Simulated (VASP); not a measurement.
# HfB (Fm-3m) in VASP: notebook

The runs below take HfB through single point, with PBE.

Program: VASP 6.6.1. These are calculated values, not measurements. Logs are shortened: lines on timing, memory, paths and dates and some standing lists are left out, and cuts for length are marked.

## (1) The cell of the first run

It takes space group Fm-3m (No. 225, cubic). Conventional cell: a = 4.834 Å, b = 4.834 Å, c = 4.834 Å, α = 90.00°, β = 90.00°, γ = 90.00°. Within 3.2 Å of Hf (site symmetry m-3m) lie 6 B at 2.42 Å. B (site symmetry m-3m) has 6 Hf at 2.42 Å within 3.2 Å.

## (2) Single point, PBE

INCAR

```
SYSTEM = HfB
PREC = Accurate
ENCUT = 500
EDIFF = 1E-6
ISMEAR = 1
SIGMA = 0.1
LREAL = .FALSE.
LASPH = .TRUE.
NELM = 120
ALGO = Normal
ISIF = 2
LWAVE = .FALSE.
LCHARG = .FALSE.
GGA = PE
NBANDS = 14
GGA_COMPAT = .FALSE.
```

KPOINTS

```
regular mesh
0
G
  12 12 12
  0 0 0
```

POSCAR

```
HfB
1.0
    3.4180103421      0.0000000000      0.0000000000
   -1.7090051710      2.9600837866      0.0000000000
    1.7090051710      0.9866945955      2.7907937579
Hf B
1 1
Direct
    0.0000000000      0.5000000000      0.5000000000
    0.0000000000      0.0000000000      0.0000000000
```

Potentials or basis: VASP PAW PBE potentials, release 64 (Hf_pv, B).

On the command line:

```
> cat potpaw_PBE.64/Hf_pv/POTCAR potpaw_PBE.64/B/POTCAR > POTCAR
> mpirun -np 1 vasp_std > vasp.out
```

OUTCAR:

```text
SYSTEM = HfB
   PREC = Accurate
   ENCUT = 500
   EDIFF = 1E-6
   ISMEAR = 1
   LREAL = .FALSE.
   LASPH = .TRUE.
   NELM = 120
   ISIF = 2
   GGA = PE

 ion  position               nearest neighbor table
   1  0.000  0.500  0.500-   2 2.42   2 2.42   2 2.42   2 2.42   2 2.42   2 2.42
   2  0.000  0.000  0.000-   1 2.42   1 2.42   1 2.42   1 2.42   1 2.42   1 2.42

  LATTYP: Found a face centered cubic cell.
 ALAT       =     4.8337965821

  Lattice vectors:

 A1 = (  -3.4180103421,   0.0000000000,   0.0000000000)
 A2 = (  -1.7090051711,   0.9866945955,   2.7907937579)
 A3 = (  -1.7090051710,   2.9600837866,   0.0000000000)

Analysis of symmetry for initial positions (statically):
=====================================================================
 Subroutine PRICEL returns:
 Original cell was already a primitive cell.

 Routine SETGRP: Setting up the symmetry group for a
 face centered cubic supercell.

 Subroutine GETGRP returns: Found 48 space group operations
 (whereof 48 operations were pure point group operations)
 out of a pool of 48 trial point group operations.

The static configuration has the point symmetry O_h .

Analysis of symmetry for dynamics (positions and initial velocities):
=====================================================================
 Subroutine PRICEL returns:
 Original cell was already a primitive cell.

 Routine SETGRP: Setting up the symmetry group for a
 face centered cubic supercell.

 Subroutine GETGRP returns: Found 48 space group operations
 (whereof 48 operations were pure point group operations)
 out of a pool of 48 trial point group operations.

The dynamic configuration has the point symmetry O_h .

 Subroutine INISYM returns: Found 48 space group operations
 (whereof 48 operations are pure point group operations),
 and found     1 'primitive' translations

----------------------------------------------------------------------------------------

                                     Primitive cell

  volume of cell :      28.2361

  direct lattice vectors                    reciprocal lattice vectors
     3.418010342  0.000000000  0.000000000     0.292567868  0.168914138 -0.238880664
    -1.709005171  2.960083787  0.000000000     0.000000000  0.337828275 -0.119440332
     1.709005171  0.986694596  2.790793758     0.000000000  0.000000000  0.358320996

  length of vectors
     3.418010342  3.418010342  3.418010342     0.413753447  0.358320996  0.358320996

  position of ions in fractional coordinates (direct lattice)
     0.000000000  0.500000000  0.500000000
     0.000000000  0.000000000  0.000000000

  ion indices of the primitive-cell ions
   primitive index   ion index
                 1           1
                 2           2

----------------------------------------------------------------------------------------

 KPOINTS: regular mesh

Automatic generation of k-mesh.
 Grid dimensions read from file:
 generate k-points for:   12   12   12

 Generating k-lattice:

  Cartesian coordinates                     Fractional coordinates (reciprocal lattice)
     0.024380656  0.014076178 -0.019906722     0.083333333  0.000000000  0.000000000
     0.000000000  0.028152356 -0.009953361     0.000000000  0.083333333  0.000000000
     0.000000000  0.000000000  0.029860083     0.000000000  0.000000000  0.083333333

  Length of vectors
     0.034479454  0.029860083  0.029860083

  Shift w.r.t. Gamma in fractional coordinates (k-lattice)
     0.000000000  0.000000000  0.000000000

 Subroutine IBZKPT returns following result:
 ===========================================

 Found     72 irreducible k-points:

 Following reciprocal coordinates:
            Coordinates               Weight
  0.000000  0.000000  0.000000      1.000000
  0.083333  0.000000  0.000000      6.000000
  0.166667  0.000000  0.000000      6.000000
  0.250000  0.000000  0.000000      6.000000
  0.333333  0.000000  0.000000      6.000000
  0.416667  0.000000 -0.000000      6.000000
[... 16 lines left out ...]
  0.166667  0.250000  0.000000     24.000000
  0.250000  0.250000 -0.000000     24.000000
 [... further k-points ...]
   k-points           NKPTS =     72   k-points in BZ     NKDIM =     72   number of bands    NBANDS=     14
   number of dos      NEDOS =    301   number of ions     NIONS =      2
   total plane-waves  NPLWV =  21952
   dimension x,y,z NGX =    28 NGY =   28 NGZ =   28
   dimension x,y,z NGXF=    56 NGYF=   56 NGZF=   56
   ions per type =               1   1
   NGX,Y,Z   is equivalent  to a cutoff of  13.62, 13.62, 13.62 a.u.
   NGXF,Y,Z  is equivalent  to a cutoff of  27.24, 27.24, 27.24 a.u.
 SYSTEM =  HfB
   PREC   = accura    normal or accurate (medium, high low for compatibility)
   ISTART =      0    job   : 0-new  1-cont  2-samecut
   ICHARG =      2    charge: 1-file 2-atom 10-const
   ISPIN  =      1    spin polarized calculation?
   LNONCOLLINEAR =      F non collinear calculations
   LSORBIT =      F    spin-orbit coupling
   LASPH  =      T    aspherical Exc in radial PAW
   ENCUT  =  500.0 eV  36.75 Ry    6.06 a.u.   6.23  6.23  6.23*2*pi/ulx,y,z
   NELM   =    120;   NELMIN=  2; NELMDL= -5     # of ELM steps
   EDIFF  = 0.1E-05   stopping-criterion for ELM
   LREAL  =      F    real-space projection
   EDIFFG = 0.1E-04   stopping-criterion for IOM
   NSW    =      0    number of steps for IOM
   IBRION =     -1    ionic relax: 0-MD 1-quasi-New 2-CG
   NFREE  =      0    steps in history (QN), initial steepest desc. (CG)
   ISIF   =      2    stress and relaxation
   ISYM   =      2    0-nonsym 1-usesym 2-fastsym
   POTIM  = 0.5000    time-step for ionic-motion
   TEBEG  =    0.0;   TEEND  =   0.0 temperature during run
   PSTRESS=    0.0 pullay stress
   NELECT =      13.0000    total number of electrons
   NUPDOWN=      -1.0000    fix difference up-down
   EMIN   =  10.00;   EMAX   =-10.00  energy-range for DOS
   EFERMI =   0.00;   METHOD = LEGACY
   ISMEAR =     1;   SIGMA  =   0.10  broadening in eV -4-tet -1-fermi 0-gaus
   EFERMI_NEDOS =   21; number of points for ismear=-14 and -15
   IALGO  =     38    algorithm
   IMIX   =      4    mixing-type and parameters
     AMIX     =   0.40;   BMIX     =  1.00
     AMIX_MAG =   1.60;   BMIX_MAG =  1.00
  volume/ion in A,a.u.               =      14.12        95.27
  Fermi-wavevector in a.u.,A,eV,Ry     =   1.264118  2.388836 21.742029  1.597994
  Thomas-Fermi vector in A             =   2.397440
   LORBIT       =      0    0 simple, 1 ext, 2 COOP (PROOUT), +10 PAW based schemes
   GGA     = PE    functional components
   LHFCALC =     F    Hartree Fock is set to
   AEXX    =    0.0000 exact exchange contribution
   IVDW    =     0    specifies the selected vdW correction
   LEPSILON=     F    determine dielectric tensor
   LRPA    =     F    only Hartree local field effects (RPA)
 non-spin polarized calculation
 Methfessel and Paxton  Order N= 1 SIGMA  =   0.10
  energy-cutoff  :      500.00
  volume of cell :       28.24
 maximum number of plane-waves:       745
 NGX is ok and might be reduce to    28

 number of electron      13.0000001 magnetization

 Free energy of the ion-electron system (eV)
  ---------------------------------------------------
  ext. energy  EPLUGINS =         0.00000000
  ---------------------------------------------------
  free energy    TOTEN  =       -17.46663499 eV

  energy without entropy =      -17.46697707  energy(sigma->0) =      -17.46674902

 E-fermi :   4.3259     XC(G=0): -11.6689

 val. band max:        4.3234162266   @ k =   0.0833   0.1667   0.0000
 cond. band min:       4.4149275348   @ k =   0.1667   0.1667   0.0833
 fundamental gap:      0.0915113082
 Fermi energy:         4.3258579416

 k-point     1 :       0.0000    0.0000    0.0000
  band No.  band energies     occupation
      1     -24.7295      2.00000
      2     -24.7295      2.00000
      3     -24.7295      2.00000
      4      -4.8355      2.00000
      5       6.3377      0.00000
      6       6.3377      0.00000
      7       6.3377      0.00000
      8       7.8579      0.00000
      9       7.8579      0.00000
     10       7.8579      0.00000
     11       8.0019      0.00000
     12       8.0019      0.00000
     13      15.2923      0.00000
     14      15.4422      0.00000

 k-point     2 :       0.0833    0.0000    0.0000
  band No.  band energies     occupation
      1     -24.7580      2.00000
      2     -24.7401      2.00000
      3     -24.7401      2.00000
      4      -4.6110      2.00000
      5       5.7662     -0.00000
      6       6.0407     -0.00000
      7       6.0407     -0.00000
      8       6.0512     -0.00000
      9       8.0960      0.00000
     10       8.4537      0.00000
     11       8.4537      0.00000
     12      10.1492      0.00000
     13      15.6548      0.00000
     14      16.0123      0.00000

 k-point     3 :       0.1667    0.0000    0.0000
  band No.  band energies     occupation
      1     -24.8347      2.00000
      2     -24.7691      2.00000
      3     -24.7691      2.00000
      4      -3.9839      2.00000
      5       3.9397      2.00000
      6       5.3844     -0.00000
      7       5.7111     -0.00000
      8       5.7111     -0.00000
      9       8.3636      0.00000
     10       9.5943      0.00000
     11       9.5943      0.00000
     12      12.0195      0.00000
     13      16.7676      0.00000
     14      17.5013      0.00000

 k-point     4 :       0.2500    0.0000    0.0000
  band No.  band energies     occupation
      1     -24.9363      2.00000
      2     -24.8086      2.00000
      3     -24.8086      2.00000
      4      -3.1236      2.00000
      5       2.6697      2.00000
      6       4.6488     -0.00005
      7       5.6394     -0.00000
      8       5.6394     -0.00000
      9       8.7577      0.00000
     10      10.6904      0.00000
     11      10.6904      0.00000
     12      13.3600      0.00000
     13      18.2291      0.00000
     14      18.6173      0.00000

 k-point     5 :       0.3333    0.0000    0.0000
  band No.  band energies     occupation
      1     -25.0345      2.00000
      2     -24.8480      2.00000
      3     -24.8480      2.00000
      4      -2.3925      2.00000
      5       2.2318      2.00000
      6       4.0382      2.00037
      7       5.8098     -0.00000
      8       5.8098     -0.00000
      9       9.1924      0.00000
     10      11.2553      0.00000
     11      11.2553      0.00000
[... 276 lines left out ...]
 k-point    22 :       0.0833    0.2500    0.0000
  band No.  band energies     occupation
      1     -25.0262      2.00000
      2     -24.7794      2.00000
      3     -24.7704      2.00000
      4      -2.6937      2.00000
      5       2.3732      2.00000
      6       3.6717      2.00000
      7       4.0998      2.00632
      8       7.7216      0.00000
      9       9.0064      0.00000
     10       9.6323      0.00000
     11      13.1133      0.00000
     12      14.6511      0.00000
     13      15.6266      0.00000
     14      18.6119      0.00000

 k-point    23 :       0.1667    0.2500    0.0000
  band No.  band energies     occupation
      1     -25.0754      2.00000
      2     -24.8227      2.00000
      3     -24.8083      2.00000
      4      -1.8679      2.00000
      5       1.5925      2.00000
      6       3.3311      2.00000
      7       4.1038      2.00736
      8       7.4669      0.00000
      9       9.9672      0.00000
     10      10.6164      0.00000
     11      13.0759      0.00000
     12      14.4176      0.00000
     13      16.5927      0.00000
     14      17.7447      0.00000

 k-point    24 :       0.2500    0.2500   -0.0000
  band No.  band energies     occupation
      1     -25.0885      2.00000
      2     -24.8970      2.00000
      3     -24.8334      2.00000
      4      -1.3925      2.00000
      5       1.5525      2.00000
      6       3.1502      2.00000
      7       4.2796      1.69800
      8       7.2876      0.00000
      9      10.3739      0.00000
     10      10.8174      0.00000
     11      12.8767      0.00000
     12      14.4233      0.00000
     13      15.9794      0.00000
     14      17.5757      0.00000

 [... further k-points ...]
[... 5 lines left out ...]
  --------------------------------------------------------------------------------------
  -------------------------------------------------------------------------------------
  Total        0.0074859      0.0074859      0.0074859      0.0000000     -0.0000000     -0.0000000
  in kB        0.4247653      0.4247653      0.4247653      0.0000000     -0.0000000     -0.0000000
  external PRESSURE =       0.4247653 kB  Pullay stress =       0.0000000 kB

 VOLUME and BASIS-vectors are now :
 -----------------------------------------------------------------------------
  energy-cutoff  :      500.00
  volume of cell :       28.24
      direct lattice vectors                 reciprocal lattice vectors
     3.418010342  0.000000000  0.000000000     0.292567868  0.168914138 -0.238880664
    -1.709005171  2.960083787  0.000000000     0.000000000  0.337828275 -0.119440332
     1.709005171  0.986694596  2.790793758     0.000000000  0.000000000  0.358320996

 POSITION                                       TOTAL-FORCE (eV/Angst)
 -----------------------------------------------------------------------------------
      0.00000      1.97339      1.39540         0.000000      0.000000      0.000000
      0.00000      0.00000      0.00000        -0.000000     -0.000000      0.000000
 -----------------------------------------------------------------------------------
    total drift:                               -0.000000      0.000000      0.000000

  FREE ENERGIE OF THE ION-ELECTRON SYSTEM (eV)
  ---------------------------------------------------
  free  energy   TOTEN  =       -17.4666349923 eV

  energy  without entropy=      -17.4669770665  energy(sigma->0) =      -17.46674902
```

Run time: 32 s. Hardware: 1 thread of Intel Xeon (Emerald Rapids), shared host; peak memory 0.17 GiB.

Results:

```
Free energy            : -17.4666 eV
Pressure               : 0.0 GPa
Band gap on the k mesh : zero (an odd number of electrons rules out a gap without spin polarisation)
```

Caveat: spin-orbit coupling is left out, which moves the levels of the heavy elements; an odd number of electrons without spin polarisation forces a metal; a magnetic or distorted state may lie lower.

## (3) Single point, PBE

This run uses another cell than the first one, of 12.33 Å³/atom.

INCAR

```
  PREC = Accurate
  ENCUT = 500
  EDIFF = 1E-6
  ISMEAR = 0
  SIGMA = 0.1
  LREAL = False
  LASPH = True
  NELM = 120
  ALGO = Normal
  ISIF = 2
  LWAVE = False
  LCHARG = False
  GGA = PE
  NBANDS = 14
  GGA_COMPAT = False
```

KPOINTS

```
regular mesh
0
Gamma
  6 6 6
```

POSCAR

```
HfB
1.0
    0.0000000000      2.3100005622      2.3100005622
    2.3100005622      0.0000000000      2.3100005622
    2.3100005622      2.3100005622      0.0000000000
Hf B
1 1
Direct
    0.5000000000      0.5000000000      0.5000000000
    0.0000000000      0.0000000000      0.0000000000
```

Potentials or basis: VASP PAW PBE potentials, release 64 (Hf_pv, B).

On the command line:

```
> cat potpaw_PBE.64/Hf_pv/POTCAR potpaw_PBE.64/B/POTCAR > POTCAR
> mpirun -np 1 vasp_std > vasp.out
```

Run time: 5 s. Hardware: 1 thread of Intel Xeon 8481C, shared host; peak memory 0.14 GiB.

The run converged. Its results:

| Quantity | Value |
| --- | --- |
| Free energy | -17.1734 eV |
| Pressure | 30.7 GPa |
| Band gap on the k mesh | zero (an odd number of electrons rules out a gap without spin polarisation) |

Levels at points of the mesh, in eV from the Fermi level:
| k point | band 5 | band 6 | band 7 | band 8 | band 9 | band 10 |
| --- | --- | --- | --- | --- | --- | --- |
| (0.00, 0.00, 0.00) | 2.41 | 2.41 | 2.41 | 4.17 | 4.17 | 4.17 |
| (0.50, 0.00, 0.00) | -3.85 | -1.16 | -1.16 | 6.75 | 6.75 | 7.81 |
| (0.50, 0.50, 0.00) | -0.89 | -0.69 | 2.59 | 2.59 | 6.47 | 8.13 |

Caveat: the k points lie up to 0.39 Å⁻¹ apart, too coarse for converged energies and pressures of a metal; spin-orbit coupling is left out, which moves the levels of the heavy elements; an odd number of electrons without spin polarisation forces a metal; a magnetic or distorted state may lie lower.

## (4) Single point, PBE

INCAR

```
PREC     = Accurate       # precision mode
ENCUT    = 500            # plane-wave cutoff, eV
EDIFF    = 1E-6           # SCF threshold, eV
ISMEAR   = 0              # smearing method
SIGMA    = 0.1            # smearing width, eV
LREAL    = F              # projectors in reciprocal space
LASPH    = T              # aspherical terms in the spheres
NELM     = 120            # most SCF steps
ALGO     = Normal         # electronic algorithm
ISIF     = 2              # what is computed and relaxed
LWAVE    = F              # write WAVECAR
LCHARG   = F              # write CHGCAR
GGA      = PE             # functional
NBANDS   = 14             # bands
GGA_COMPAT= F
```

KPOINTS

```
regular mesh
0
Gamma
  8 8 8
```

POSCAR

```
HfB
1.0
    0.0000000000      2.4178149403      2.4178149403
    2.4178149403      0.0000000000      2.4178149403
    2.4178149403      2.4178149403      0.0000000000
Hf B
1 1
Direct
    0.5000000000      0.5000000000      0.5000000000
    0.0000000000      0.0000000000      0.0000000000
```

On the command line:

```
> cat potpaw_PBE.64/Hf_pv/POTCAR potpaw_PBE.64/B/POTCAR > POTCAR
> mpirun -np 1 vasp_std > vasp.out
```

Wall time 12 s (1 thread of Intel Xeon 8481C, shared host); peak memory 0.16 GiB.

Results (log left out):

```yaml
Free_energy: -17.4550 eV
Pressure: -0.1 GPa
Band_gap_on_the_k_mesh: zero (an odd number of electrons rules out a gap without spin polarisation)
```

Levels at points of the mesh, in eV from the Fermi level:
| k point | band 3 | band 4 | band 5 | band 6 | band 7 | band 8 | band 9 | band 10 | band 11 | band 12 |
| --- | --- | --- | --- | --- | --- | --- | --- | --- | --- | --- |
| (0.00, 0.00, 0.00) | -29.09 | -9.18 | 1.98 | 1.98 | 1.98 | 3.51 | 3.51 | 3.51 | 3.65 | 3.65 |
| (0.50, 0.00, 0.00) | -29.14 | -4.67 | -4.54 | -1.20 | -1.20 | 5.58 | 5.58 | 6.41 | 7.64 | 12.56 |
| (0.50, 0.50, 0.00) | -29.24 | -6.43 | -1.31 | -0.84 | 1.88 | 1.88 | 5.32 | 6.70 | 6.70 | 7.63 |

Caveat: spin-orbit coupling is left out, which moves the levels of the heavy elements; an odd number of electrons without spin polarisation forces a metal; a magnetic or distorted state may lie lower.

## (5) Overview

| cell | k mesh | smearing | gap on the mesh (eV) | pressure (GPa) |
| --- | --- | --- | --- | --- |
| a = 3.418 Å, angles 90.0, 60.0, 120.0°, 2 atoms, atomic positions A | 12 × 12 × 12 | methfessel-paxton 0.1 eV | none | 0.0 |
| a = 3.267 Å, angles 60.0°, 2 atoms, atomic positions B | 6 × 6 × 6 | gaussian 0.1 eV | none | 30.7 |
| a = 3.419 Å, angles 60.0°, 2 atoms, atomic positions B | 8 × 8 × 8 | gaussian 0.1 eV | none | -0.1 |

Alike in all rows: task single point; level PBE; potentials or basis VASP PAW PBE potentials, release 64 (Hf_pv, B); no spin polarisation; cutoff (eV) 500.

Caveats: some runs use coarse meshes; spin-orbit coupling is left out, which moves the levels of the heavy elements; an odd number of electrons without spin polarisation forces a metal; a magnetic or distorted state may lie lower.

Absolute energies hang on the potentials; compare differences alone.

The gap in the log of VASP goes by the Fermi energy; the results here count the filled bands.